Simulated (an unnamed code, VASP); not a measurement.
**Two plane-wave programs on In3Sb**

```
CELL_PARAMETERS angstrom
4.64024 0.00000 0.00000
0.00000 4.64024 0.00000
0.00000 0.00000 4.82585
ATOMIC_POSITIONS crystal
In 0.50000 0.50000 0.00000
In 0.50000 0.00000 0.50000
In 0.00000 0.50000 0.50000
Sb 0.00000 0.00000 0.00000
```

Change from the starting cell: strain +0.0400 x Voigt [0, 0, 1, 0, 0, 0], atoms carried along.

Alike in both runs: task single point; functional PBEsol; dispersion D3(BJ); k mesh 10 × 10 × 10; occupations gaussian, width 0.15 eV; no spin polarisation.

```csv
,VASP,unnamed code
version,VASP 6.6.1,unnamed code
potentials or method,"VASP PAW PBE potentials, release 64 (In_d, Sb)","scalar-relativistic, plane waves, PAW"
plane-wave cutoff (eV),520,420
valence electrons in the cell,44,54
```

```csv
,VASP,unnamed code,unnamed code less VASP
gap on the k mesh at the Fermi level (eV),none,none,-
pressure (GPa),-2.0,-2.0,+0.01
"traceless stress, the component that is largest in VASP (GPa)",0.16,0.16,+0.002
```

VASP's potentials were made for PBE, not for PBEsol. A gap of «none» marks a metal or a gap that the smearing closes. VASP's potentials hold 44 valence electrons a cell and the unnamed code's 54, so a difference there can come from the potentials and not from the codes.

Neither program's run includes spin-orbit coupling.

Run times:

- unnamed code: 22 s of wall time on 1 thread of an Intel Xeon Platinum 8488C (Sapphire Rapids), started by `dft run input.yaml --threads 1 --pin off --max-ram 2560MiB --backend cpu --events-out ev --progress --plain --runs-dir out`.

Each time is that of a single run on a shared host, so it is rough. A run may also have computed things that aren't shown. The unnamed code was a development build.
